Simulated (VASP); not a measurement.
# H10SO4 in VASP: single point with r2SCAN

Aim: the single point of H10SO4 with r2SCAN.

All numbers are computed with VASP 6.6.1; they aren't measurements. Logs are shortened: lines on timing, memory, paths and dates and some standing lists are left out, and cuts for length are marked.

## (1) The cell of the first run

The cell holds a disordered packing, 15 atoms: a = 5.828 Å, b = 5.828 Å, c = 5.828 Å, α = 90.00°, β = 90.00°, γ = 90.00°.

## (2) Single point, r2SCAN

POSCAR

```
H10SO4
1.0
    5.8284770000      0.0000000000      0.0000000000
    0.0000000000      5.8284770000      0.0000000000
    0.0000000000      0.0000000000      5.8284770000
O H S
4 10 1
Direct
    0.7877529584      0.7317520512      0.2730902086
    0.3639201115      0.4792504114      0.1548946663
    0.7883706155      0.1423184822      0.9799644058
    0.2045474315      0.2232144006      0.7171341673
    0.8161994977      0.8671218914      0.1796524203
    0.9381524539      0.6535669610      0.2955145915
    0.4039134065      0.6145344659      0.0770698761
    0.2912596207      0.3932759793      0.0304024533
    0.7099967968      0.2858208070      1.0273009570
    0.8782225614      0.1858633053      0.8433420943
    0.2047361601      0.2331655422      0.5478103457
    0.2862840498      0.0752683763      0.7655859327
    0.6571699605      0.7759488456      0.5454083460
    0.4007908069      0.5604380012      0.6407334197
    0.5194324349      0.7377570504      0.7294701515
```

INCAR.step1

```
SYSTEM = H10SO4
ALGO = Normal ; EDIFF = 1E-5
ENCUT = 580 ; GGA = PE
GGA_COMPAT = .False. ; ISMEAR = -1
LASPH = .True. ; LCHARG = .False.
LREAL = .False. ; LWAVE = .True.
NBANDS = 33 ; NELM = 120
PREC = Accurate ; SIGMA = 0.02
```

INCAR.step2

```
SYSTEM = H10SO4
ALGO = Normal ; EDIFF = 1E-6
ENCUT = 580 ; GGA_COMPAT = .False.
ISIF = 2 ; ISMEAR = -1
ISTART = 1 ; LASPH = .True.
LCHARG = .False. ; LMIXTAU = .True.
LREAL = .False. ; LWAVE = .False.
METAGGA = R2SCAN ; NBANDS = 33
NELM = 120 ; PREC = Accurate
SIGMA = 0.02
```

KPOINTS

```
k-points
0
Gamma
  1 1 1
  0 0 0
```

Potentials or basis: VASP PAW PBE potentials, release 64 (O, H, S).

Run with:

```console
> cat potpaw_PBE.64/O/POTCAR potpaw_PBE.64/H/POTCAR potpaw_PBE.64/S/POTCAR > POTCAR
> cp INCAR.step1 INCAR
> mpirun -np 1 vasp_gam > vasp.out
> cp INCAR.step2 INCAR
> mpirun -np 1 vasp_gam > vasp.out
```

OUTCAR:

```text
SYSTEM = H10SO4
   EDIFF = 1E-6
   ENCUT = 580
   ISIF = 2
   ISMEAR = -1
   ISTART = 1
   LASPH = .True.
   LREAL = .False.
   METAGGA = R2SCAN
   NELM = 120
   PREC = Accurate

 ion  position               nearest neighbor table
   1  0.788  0.732  0.273-   5 0.97   6 1.00
   2  0.364  0.479  0.155-   7 0.94   8 0.98
   3  0.788  0.142  0.980-  10 0.99   9 0.99
   4  0.205  0.223  0.717-  11 0.99  12 1.02
   5  0.816  0.867  0.180-   1 0.97
   6  0.938  0.654  0.296-   1 1.00
   7  0.404  0.615  0.077-   2 0.94
   8  0.291  0.393  0.030-   2 0.98
   9  0.710  0.286  0.027-   3 0.99
  10  0.878  0.186  0.843-   3 0.99
  11  0.205  0.233  0.548-   4 0.99
  12  0.286  0.075  0.766-   4 1.02
  13  0.657  0.776  0.545-  15 1.36
  14  0.401  0.560  0.641-  15 1.35
  15  0.519  0.738  0.729-  14 1.35  13 1.36

  LATTYP: Found a simple cubic cell.
 ALAT       =     5.8284770000

  Lattice vectors:

 A1 = (   5.8284770000,   0.0000000000,   0.0000000000)
 A2 = (   0.0000000000,   5.8284770000,   0.0000000000)
 A3 = (   0.0000000000,   0.0000000000,   5.8284770000)

Analysis of symmetry for initial positions (statically):
=====================================================================
 Subroutine PRICEL returns:
 Original cell was already a primitive cell.

 Routine SETGRP: Setting up the symmetry group for a
 simple cubic supercell.

 Subroutine GETGRP returns: Found  1 space group operations
 (whereof  1 operations were pure point group operations)
 out of a pool of 48 trial point group operations.

The static configuration has the point symmetry C_1 .

Analysis of symmetry for dynamics (positions and initial velocities):
=====================================================================
 Subroutine PRICEL returns:
 Original cell was already a primitive cell.

 Routine SETGRP: Setting up the symmetry group for a
 simple cubic supercell.

 Subroutine GETGRP returns: Found  1 space group operations
 (whereof  1 operations were pure point group operations)
 out of a pool of 48 trial point group operations.

The dynamic configuration has the point symmetry C_1 .

[... 108 lines left out ...]
   POTIM  = 0.5000    time-step for ionic-motion
   TEBEG  =    0.0;   TEEND  =   0.0 temperature during run
   PSTRESS=    0.0 pullay stress
   NELECT =      40.0000    total number of electrons
   NUPDOWN=      -1.0000    fix difference up-down
   EMIN   =  10.00;   EMAX   =-10.00  energy-range for DOS
   EFERMI =   0.00;   METHOD = LEGACY
   ISMEAR =    -1;   SIGMA  =   0.02  broadening in eV -4-tet -1-fermi 0-gaus
   EFERMI_NEDOS =   21; number of points for ismear=-14 and -15
   IALGO  =     38    algorithm
   IMIX   =      4    mixing-type and parameters
     AMIX     =   0.40;   BMIX     =  1.00
     AMIX_MAG =   1.60;   BMIX_MAG =  1.00
  volume/ion in A,a.u.               =      13.20        89.08
  Fermi-wavevector in a.u.,A,eV,Ry     =   0.960594  1.815259 12.554644  0.922740
  Thomas-Fermi vector in A             =   2.089892
   LORBIT       =      0    0 simple, 1 ext, 2 COOP (PROOUT), +10 PAW based schemes
   METAGGA = R2SCAN    functional components
   LHFCALC =     F    Hartree Fock is set to
   AEXX    =    0.0000 exact exchange contribution
   IVDW    =     0    specifies the selected vdW correction
   LEPSILON=     F    determine dielectric tensor
   LRPA    =     F    only Hartree local field effects (RPA)
 non-spin polarized calculation
  energy-cutoff  :      580.00
  volume of cell :      198.00
 maximum number of plane-waves:      3118
 NGX is ok and might be reduce to    48
   NGX = 23   NGY = 23   NGZ = 23

 number of electron      39.9999999 magnetization

 Free energy of the ion-electron system (eV)
  ---------------------------------------------------
  ext. energy  EPLUGINS =         0.00000000
  ---------------------------------------------------
  free energy    TOTEN  =       -77.66011653 eV

  energy without entropy =      -77.66011653  energy(sigma->0) =      -77.66011653

 E-fermi :  -2.8313     XC(G=0):  -6.3793

 val. band max:       -3.3125835824   @ k =   0.0000   0.0000   0.0000
 cond. band min:       0.9640724747   @ k =   0.0000   0.0000   0.0000
 fundamental gap:      4.2766560572
 Fermi energy:        -2.8313004605

 k-point     1 :       0.0000    0.0000    0.0000
  band No.  band energies     occupation
      1     -23.8231      2.00000
      2     -23.6293      2.00000
      3     -23.5514      2.00000
      4     -23.2391      2.00000
      5     -15.8986      2.00000
      6     -10.8980      2.00000
[... 24 lines left out ...]
     31       7.5805      0.00000
     32       7.7176      0.00000
 [bands above 32 left out]

------------------------ aborting loop because EDIFF is reached ----------------------------------------

  FORCE on cell =-STRESS in cart. coord.  units (eV):
  Direction    XX          YY          ZZ          XY          YZ          ZX
  --------------------------------------------------------------------------------------
  -------------------------------------------------------------------------------------
  Total       -1.6747867     -1.9856301     -1.7601310      2.9461880      0.1609020     -1.0391935
  in kB      -13.5520443    -16.0673281    -14.2426342     23.8399740      1.3019873     -8.4089498
  external PRESSURE =     -14.6206689 kB  Pullay stress =       0.0000000 kB

 VOLUME and BASIS-vectors are now :
 -----------------------------------------------------------------------------
  energy-cutoff  :      580.00
  volume of cell :      198.00
      direct lattice vectors                 reciprocal lattice vectors
     5.828477000  0.000000000  0.000000000     0.171571407  0.000000000  0.000000000
     0.000000000  5.828477000  0.000000000     0.000000000  0.171571407  0.000000000
     0.000000000  0.000000000  5.828477000     0.000000000  0.000000000  0.171571407

 POSITION                                       TOTAL-FORCE (eV/Angst)
 -----------------------------------------------------------------------------------
      4.59140      4.26500      1.59170         1.479307     -0.565769      0.242013
      2.12110      2.79330      0.90280        -1.106632     -1.900005      0.342662
      4.59500      0.82950      5.71170        -0.209524      1.097387     -0.226147
      1.19220      1.30100      4.17980         0.390772     -1.206892     -0.170030
      4.75720      5.05400      1.04710         0.062642      0.096997     -0.182025
      5.46800      3.80930      1.72240        -1.182530      0.756106     -0.337268
      2.35420      3.58180      0.44920         0.841993      1.476277     -0.392691
      1.69760      2.29220      0.17720         0.034678     -0.001468      0.309005
      4.13820      1.66590      0.15912         0.340541     -0.853253     -0.211364
      5.11870      1.08330      4.91540        -0.083557     -0.224052      0.730985
      1.19330      1.35900      3.19290         0.292076     -0.388600      1.143526
      1.66860      0.43870      4.46220        -0.726051      1.462379     -1.198910
      3.83030      4.52260      3.17890        -0.201212     -0.174868     -0.214116
      2.33600      3.26650      3.73450         0.297637      0.189435     -0.196242
      3.02750      4.30000      4.25170        -0.230140      0.236327      0.360601
 -----------------------------------------------------------------------------------
    total drift:                               -0.000453      0.000917     -0.001198

  FREE ENERGIE OF THE ION-ELECTRON SYSTEM (eV)
  ---------------------------------------------------
  free  energy   TOTEN  =       -77.6601165254 eV

  energy  without entropy=      -77.6601165254  energy(sigma->0) =      -77.66011653
```

OSZICAR.step1:

```text
N       E                     dE             d eps       ncg     rms          rms(c)
DAV:   1     0.354840392746E+03    0.35484E+03   -0.21067E+04    66   0.115E+03
DAV:   2    -0.287427879019E+02   -0.38358E+03   -0.36122E+03    92   0.261E+02
DAV:   3    -0.749717869800E+02   -0.46229E+02   -0.45832E+02    83   0.991E+01
DAV:   4    -0.758942636844E+02   -0.92248E+00   -0.92047E+00    84   0.160E+01
DAV:   5    -0.759055302157E+02   -0.11267E-01   -0.11263E-01    84   0.178E+00    0.183E+01
DAV:   6    -0.693716377100E+02    0.65339E+01   -0.20041E+01    76   0.244E+01    0.797E+00
DAV:   7    -0.691675936707E+02    0.20404E+00   -0.84679E-01    84   0.489E+00    0.561E+00
DAV:   8    -0.690394264102E+02    0.12817E+00   -0.26893E-01    92   0.306E+00    0.909E-01
DAV:   9    -0.690386729095E+02    0.75350E-03   -0.22912E-02    76   0.899E-01    0.353E-01
DAV:  10    -0.690414311057E+02   -0.27582E-02   -0.60596E-03    68   0.386E-01    0.149E-01
DAV:  11    -0.690414881429E+02   -0.57037E-04   -0.52388E-04    84   0.168E-01    0.752E-02
DAV:  12    -0.690412063218E+02    0.28182E-03   -0.31955E-04    68   0.105E-01    0.408E-02
DAV:  13    -0.690411674178E+02    0.38904E-04   -0.28936E-05    84   0.315E-02    0.148E-02
DAV:  14    -0.690411621198E+02    0.52980E-05   -0.58550E-06    52   0.171E-02
   1 F= -.69041162E+02 E0= -.69041162E+02  d E =-.329016E-12
```

Wall time 2.5 min (1 thread of Intel Xeon 8481C, shared host); peak memory 0.32 GiB.

Results:

```
Free energy   : -77.6601 eV
Pressure      : -1.5 GPa
Largest force : 2.225 eV/Å
```

Forces in eV/Å, atoms in the order of the input:
```
O    1.479 -0.566  0.242
O   -1.107 -1.900  0.343
O   -0.210  1.097 -0.226
O    0.391 -1.207 -0.170
H    0.063  0.097 -0.182
H   -1.183  0.756 -0.337
H    0.842  1.476 -0.393
H    0.035 -0.001  0.309
H    0.341 -0.853 -0.211
H   -0.084 -0.224  0.731
H    0.292 -0.389  1.144
H   -0.726  1.462 -1.199
H   -0.201 -0.175 -0.214
H    0.298  0.189 -0.196
S   -0.230  0.236  0.361
```

Levels at points of the mesh, in eV from the Fermi level:
| k point | band 18 | band 19 | band 20 | band 21 | band 22 | band 23 |
| --- | --- | --- | --- | --- | --- | --- |
| (0.00, 0.00, 0.00) | -1.73 | -1.49 | -0.48 | 3.80 | 6.27 | 7.25 |

Caveat: the k points lie up to 1.08 Å⁻¹ apart, too coarse for converged energies, forces and pressures; the PAW data sets were made with another functional, which shifts forces and pressure a little.
